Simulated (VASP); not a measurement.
Write the native input for VASP 6.6.1 that does the following.

```yaml
Task: single point
Functional: PBE
Potentials_or_basis: VASP PAW PBE potentials, release 64 (In_d, Sb)
Cutoff: 520 eV
k_mesh: 9 × 8 × 15
Occupations: fermi-dirac, width 0.05 eV
Spin: no spin polarisation
Dipole_correction: no
Further_INCAR_settings: ALGO = Normal; EDIFF = 1e-07; NBANDS = 26
```

The structure of InSb lies in POSCAR:

```
InSb
1.0
    5.2476427844      0.0000000000      0.0000000000
    0.0000000000      5.5953958530      0.0000000000
    0.0000000000      0.0000000000      3.0004722510
In Sb
2 2
Direct
    0.0000000000      0.0000000000      0.1447615973
    0.5000000000      0.5000000000     -0.1447615973
    0.5000000000      0.0000000000      0.6933441713
    0.0000000000      0.5000000000      0.3066558287
```

These files were run (other wordings do the same):

INCAR

```
SYSTEM = InSb
PREC = Accurate
ENCUT = 520
EDIFF = 1E-7
ISMEAR = -1
SIGMA = 0.05
LREAL = .False.
LASPH = .True.
NELM = 60
ALGO = Normal
ISIF = 2
LWAVE = .False.
LCHARG = .False.
GGA = PE
NBANDS = 26
```

KPOINTS

```
Automatic mesh
0
Gamma
  9 8 15
  0 0 0
```

Potentials or basis: VASP PAW PBE potentials, release 64 (In_d, Sb).

Command:

```bash
$ cat potpaw_PBE.64/In_d/POTCAR potpaw_PBE.64/Sb/POTCAR > POTCAR
$ mpirun -np 1 vasp_std > vasp.out
```

It gave:

- Pressure: 20.9 GPa
- Largest force: 0.011 eV/Å
- Band gap on the k mesh: zero (bands 18 and 19 overlap by 3.77 eV)

Caveat: the cell stands under pressure; spin-orbit coupling is left out, which moves the levels of the heavy elements.

It took 2.1 min on 1 thread of Intel(R) Xeon(R) 6975P-C (Granite Rapids) (shared host), peak memory 0.49 GiB.
